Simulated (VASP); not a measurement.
# InP (F-43m) in VASP: single point with LDA

Aim: the single point of InP with LDA.

Program: VASP 6.6.1. These are calculated values, not measurements. Logs are shortened: lines on timing, memory, paths and dates and some standing lists are left out, and cuts for length are marked.

## (1) The cell of the first run

The structure is cubic, space group F-43m (No. 216). Conventional cell: a = 5.828 Å, b = 5.828 Å, c = 5.828 Å, α = 90.00°, β = 90.00°, γ = 90.00°. Within 3.3 Å of In (site symmetry -43m) lie 4 P at 2.52 Å. Within 3.3 Å of P (site symmetry -43m) lie 4 In at 2.52 Å.

## (2) Single point, LDA

File INCAR:

```
SYSTEM = InP
  PREC = Accurate
  ENCUT = 500
  EDIFF = 1E-6
  ISMEAR = 0
  SIGMA = 0.01
  LREAL = .FALSE.
  LASPH = .TRUE.
  NELM = 120
  ALGO = Normal
  ISIF = 2
  LWAVE = .FALSE.
  LCHARG = .FALSE.
  NBANDS = 16
  GGA_COMPAT = .FALSE.
```

File KPOINTS:

```
Automatic mesh
0
G
  10 10 10
  0 0 0
```

File POSCAR:

```
InP
1.0
    0.0000000000      2.9140195915      2.9140195915
    2.9140195915      0.0000000000      2.9140195915
    2.9140195915      2.9140195915      0.0000000000
In P
1 1
Direct
    0.0000000000      0.0000000000      0.0000000000
    0.7500000000      0.7500000000      0.7500000000
```

Potentials or basis: VASP PAW LDA potentials, release 64 (In_d, P).

Started as:

```console
cat potpaw_LDA.64/In_d/POTCAR potpaw_LDA.64/P/POTCAR > POTCAR
mpirun -np 1 vasp_std > vasp.out
```

OUTCAR:

```text
SYSTEM = InP
   PREC = Accurate
   ENCUT = 500
   EDIFF = 1E-6
   ISMEAR = 0
   LREAL = .FALSE.
   LASPH = .TRUE.
   NELM = 120
   ISIF = 2

 ion  position               nearest neighbor table
   1  0.000  0.000  0.000-   2 2.52   2 2.52   2 2.52   2 2.52
   2  0.750  0.750  0.750-   1 2.52   1 2.52   1 2.52   1 2.52

  LATTYP: Found a face centered cubic cell.
 ALAT       =     5.8280391830

  Lattice vectors:

 A1 = (   0.0000000000,   2.9140195915,   2.9140195915)
 A2 = (   2.9140195915,   0.0000000000,   2.9140195915)
 A3 = (   2.9140195915,   2.9140195915,   0.0000000000)

Analysis of symmetry for initial positions (statically):
=====================================================================
 Subroutine PRICEL returns:
 Original cell was already a primitive cell.

 Routine SETGRP: Setting up the symmetry group for a
 face centered cubic supercell.

 Subroutine GETGRP returns: Found 24 space group operations
 (whereof 24 operations were pure point group operations)
 out of a pool of 48 trial point group operations.

The static configuration has the point symmetry T_d .

Analysis of symmetry for dynamics (positions and initial velocities):
=====================================================================
 Subroutine PRICEL returns:
 Original cell was already a primitive cell.

 Routine SETGRP: Setting up the symmetry group for a
 face centered cubic supercell.

 Subroutine GETGRP returns: Found 24 space group operations
 (whereof 24 operations were pure point group operations)
 out of a pool of 48 trial point group operations.

The dynamic configuration has the point symmetry T_d .

 Subroutine INISYM returns: Found 24 space group operations
 (whereof 24 operations are pure point group operations),
 and found     1 'primitive' translations

----------------------------------------------------------------------------------------

                                     Primitive cell

  volume of cell :      49.4889

  direct lattice vectors                    reciprocal lattice vectors
     0.000000000  2.914019591  2.914019591    -0.171584296  0.171584296  0.171584296
     2.914019591  0.000000000  2.914019591     0.171584296 -0.171584296  0.171584296
     2.914019591  2.914019591  0.000000000     0.171584296  0.171584296 -0.171584296

  length of vectors
     4.121046027  4.121046027  4.121046027     0.297192718  0.297192718  0.297192718

  position of ions in fractional coordinates (direct lattice)
     0.000000000  0.000000000  0.000000000
     0.750000000  0.750000000  0.750000000

  ion indices of the primitive-cell ions
   primitive index   ion index
                 1           1
                 2           2

----------------------------------------------------------------------------------------

 KPOINTS: Automatic mesh

Automatic generation of k-mesh.
 Grid dimensions read from file:
 generate k-points for:   10   10   10

 Generating k-lattice:

  Cartesian coordinates                     Fractional coordinates (reciprocal lattice)
    -0.017158430  0.017158430  0.017158430     0.100000000  0.000000000  0.000000000
     0.017158430 -0.017158430  0.017158430     0.000000000  0.100000000  0.000000000
     0.017158430  0.017158430 -0.017158430     0.000000000  0.000000000  0.100000000

  Length of vectors
     0.029719272  0.029719272  0.029719272

  Shift w.r.t. Gamma in fractional coordinates (k-lattice)
     0.000000000  0.000000000  0.000000000

 Subroutine IBZKPT returns following result:
 ===========================================

 Found     47 irreducible k-points:

 Following reciprocal coordinates:
            Coordinates               Weight
  0.000000  0.000000  0.000000      1.000000
  0.100000  0.000000  0.000000      8.000000
  0.200000  0.000000  0.000000      8.000000
  0.300000  0.000000  0.000000      8.000000
  0.400000  0.000000  0.000000      8.000000
  0.500000  0.000000  0.000000      4.000000
[... 16 lines left out ...]
  0.300000  0.300000  0.000000      6.000000
  0.400000  0.300000  0.000000     24.000000
 [... further k-points ...]
   k-points           NKPTS =     47   k-points in BZ     NKDIM =     47   number of bands    NBANDS=     16
   number of dos      NEDOS =    301   number of ions     NIONS =      2
   total plane-waves  NPLWV =  27000
   dimension x,y,z NGX =    30 NGY =   30 NGZ =   30
   dimension x,y,z NGXF=    60 NGYF=   60 NGZF=   60
   ions per type =               1   1
   NGX,Y,Z   is equivalent  to a cutoff of  12.10, 12.10, 12.10 a.u.
   NGXF,Y,Z  is equivalent  to a cutoff of  24.20, 24.20, 24.20 a.u.
 SYSTEM =  InP
   PREC   = accura    normal or accurate (medium, high low for compatibility)
   ISTART =      0    job   : 0-new  1-cont  2-samecut
   ICHARG =      2    charge: 1-file 2-atom 10-const
   ISPIN  =      1    spin polarized calculation?
   LNONCOLLINEAR =      F non collinear calculations
   LSORBIT =      F    spin-orbit coupling
   LASPH  =      T    aspherical Exc in radial PAW
   ENCUT  =  500.0 eV  36.75 Ry    6.06 a.u.   7.51  7.51  7.51*2*pi/ulx,y,z
   NELM   =    120;   NELMIN=  2; NELMDL= -5     # of ELM steps
   EDIFF  = 0.1E-05   stopping-criterion for ELM
   LREAL  =      F    real-space projection
   EDIFFG = 0.1E-04   stopping-criterion for IOM
   NSW    =      0    number of steps for IOM
   IBRION =     -1    ionic relax: 0-MD 1-quasi-New 2-CG
   NFREE  =      0    steps in history (QN), initial steepest desc. (CG)
   ISIF   =      2    stress and relaxation
   ISYM   =      2    0-nonsym 1-usesym 2-fastsym
   POTIM  = 0.5000    time-step for ionic-motion
   TEBEG  =    0.0;   TEEND  =   0.0 temperature during run
   PSTRESS=    0.0 pullay stress
   NELECT =      18.0000    total number of electrons
   NUPDOWN=      -1.0000    fix difference up-down
   EMIN   =  10.00;   EMAX   =-10.00  energy-range for DOS
   EFERMI =   0.00;   METHOD = LEGACY
   ISMEAR =     0;   SIGMA  =   0.01  broadening in eV -4-tet -1-fermi 0-gaus
   EFERMI_NEDOS =   21; number of points for ismear=-14 and -15
   IALGO  =     38    algorithm
   IMIX   =      4    mixing-type and parameters
     AMIX     =   0.40;   BMIX     =  1.00
     AMIX_MAG =   1.60;   BMIX_MAG =  1.00
  volume/ion in A,a.u.               =      24.74       166.98
  Fermi-wavevector in a.u.,A,eV,Ry     =   1.168593  2.208320 18.580240  1.365609
  Thomas-Fermi vector in A             =   2.305077
   LORBIT       =      0    0 simple, 1 ext, 2 COOP (PROOUT), +10 PAW based schemes
   GGA     = CA    functional components
   LHFCALC =     F    Hartree Fock is set to
   AEXX    =    0.0000 exact exchange contribution
   IVDW    =     0    specifies the selected vdW correction
   LEPSILON=     F    determine dielectric tensor
   LRPA    =     F    only Hartree local field effects (RPA)
 non-spin polarized calculation
 Gauss-broadening in eV      SIGMA  =   0.01
  energy-cutoff  :      500.00
  volume of cell :       49.49
 maximum number of plane-waves:      1279
   NGX = 15   NGY = 15   NGZ = 15

 number of electron      18.0000011 magnetization

 Free energy of the ion-electron system (eV)
  ---------------------------------------------------
  ext. energy  EPLUGINS =         0.00000000
  ---------------------------------------------------
  free energy    TOTEN  =        -9.67416471 eV

  energy without entropy =       -9.67416471  energy(sigma->0) =       -9.67416471

 E-fermi :   5.2975     XC(G=0):  -9.6841

 val. band max:        5.1967282439   @ k =   0.0000   0.0000   0.0000
 cond. band min:       5.7994515706   @ k =   0.0000   0.0000   0.0000
 fundamental gap:      0.6027233268
 Fermi energy:         5.2975341168

 k-point     1 :       0.0000    0.0000    0.0000
  band No.  band energies     occupation
      1      -9.0259      2.00000
      2      -9.0259      2.00000
      3      -9.0259      2.00000
      4      -8.8621      2.00000
      5      -8.8621      2.00000
      6      -6.4663      2.00000
[... 8 lines left out ...]
     15      14.6752      0.00000
     16      14.6752      0.00000

 k-point     2 :       0.1000    0.0000    0.0000
  band No.  band energies     occupation
      1      -9.0393      2.00000
      2      -9.0206      2.00000
      3      -9.0206      2.00000
      4      -8.8622      2.00000
      5      -8.8622      2.00000
      6      -6.3473      2.00000
[... 8 lines left out ...]
     15      14.1385      0.00000
     16      14.1459      0.00000

 k-point     3 :       0.2000    0.0000    0.0000
  band No.  band energies     occupation
      1      -9.0729      2.00000
      2      -9.0078      2.00000
      3      -9.0078      2.00000
      4      -8.8611      2.00000
      5      -8.8611      2.00000
      6      -6.0049      2.00000
[... 8 lines left out ...]
     15      13.6971      0.00000
     16      14.3756      0.00000

 k-point     4 :       0.3000    0.0000    0.0000
  band No.  band energies     occupation
      1      -9.1120      2.00000
      2      -8.9947      2.00000
      3      -8.9947      2.00000
      4      -8.8570      2.00000
      5      -8.8570      2.00000
      6      -5.4898      2.00000
[... 8 lines left out ...]
     15      13.9894      0.00000
     16      13.9894      0.00000
[... 324 lines left out ...]
 k-point    22 :      -0.2000    0.2000    0.0000
  band No.  band energies     occupation
      1      -9.1225      2.00000
      2      -8.9858      2.00000
      3      -8.9845      2.00000
      4      -8.8676      2.00000
      5      -8.8535      2.00000
      6      -5.3162      2.00000
[... 8 lines left out ...]
     15      15.4037      0.00000
     16      16.4372      0.00000

 k-point    23 :       0.3000    0.3000    0.0000
  band No.  band energies     occupation
      1      -9.1635      2.00000
      2      -8.9536      2.00000
      3      -8.9536      2.00000
      4      -8.8973      2.00000
      5      -8.8374      2.00000
      6      -5.1668      2.00000
[... 8 lines left out ...]
     15      15.4107      0.00000
     16      18.0296      0.00000

 k-point    24 :       0.4000    0.3000    0.0000
  band No.  band energies     occupation
      1      -9.1840      2.00000
      2      -8.9439      2.00000
      3      -8.9401      2.00000
      4      -8.9012      2.00000
      5      -8.8334      2.00000
      6      -4.7259      2.00000
[... 8 lines left out ...]
     15      15.8314      0.00000
     16      17.8974      0.00000

 [... further k-points ...]

------------------------ aborting loop because EDIFF is reached ----------------------------------------

  FORCE on cell =-STRESS in cart. coord.  units (eV):
  Direction    XX          YY          ZZ          XY          YZ          ZX
  --------------------------------------------------------------------------------------
  -------------------------------------------------------------------------------------
  Total       -0.0076074     -0.0076074     -0.0076074     -0.0000000      0.0000000     -0.0000000
  in kB       -0.2462866     -0.2462866     -0.2462866     -0.0000000      0.0000000     -0.0000000
  external PRESSURE =      -0.2462866 kB  Pullay stress =       0.0000000 kB

 VOLUME and BASIS-vectors are now :
 -----------------------------------------------------------------------------
  energy-cutoff  :      500.00
  volume of cell :       49.49
      direct lattice vectors                 reciprocal lattice vectors
     0.000000000  2.914019591  2.914019591    -0.171584296  0.171584296  0.171584296
     2.914019591  0.000000000  2.914019591     0.171584296 -0.171584296  0.171584296
     2.914019591  2.914019591  0.000000000     0.171584296  0.171584296 -0.171584296

 POSITION                                       TOTAL-FORCE (eV/Angst)
 -----------------------------------------------------------------------------------
      0.00000      0.00000      0.00000        -0.000000     -0.000000     -0.000000
      4.37103      4.37103      4.37103         0.000000      0.000000      0.000000
 -----------------------------------------------------------------------------------
    total drift:                                0.000000      0.000000      0.000000

  FREE ENERGIE OF THE ION-ELECTRON SYSTEM (eV)
  ---------------------------------------------------
  free  energy   TOTEN  =        -9.6741647112 eV

  energy  without entropy=       -9.6741647112  energy(sigma->0) =       -9.67416471
```

Wall time 61 s (1 thread of Intel Xeon 8259CL, shared host); peak memory 0.17 GiB.

Results:

```yaml
Free_energy: -9.6742 eV
Pressure: 0.0 GPa
Band_gap_on_the_k_mesh: 0.60 eV
```

Caveat: semilocal functionals underestimate gaps, and a narrow one can read as zero; spin-orbit coupling is left out, which moves the levels of the heavy elements.
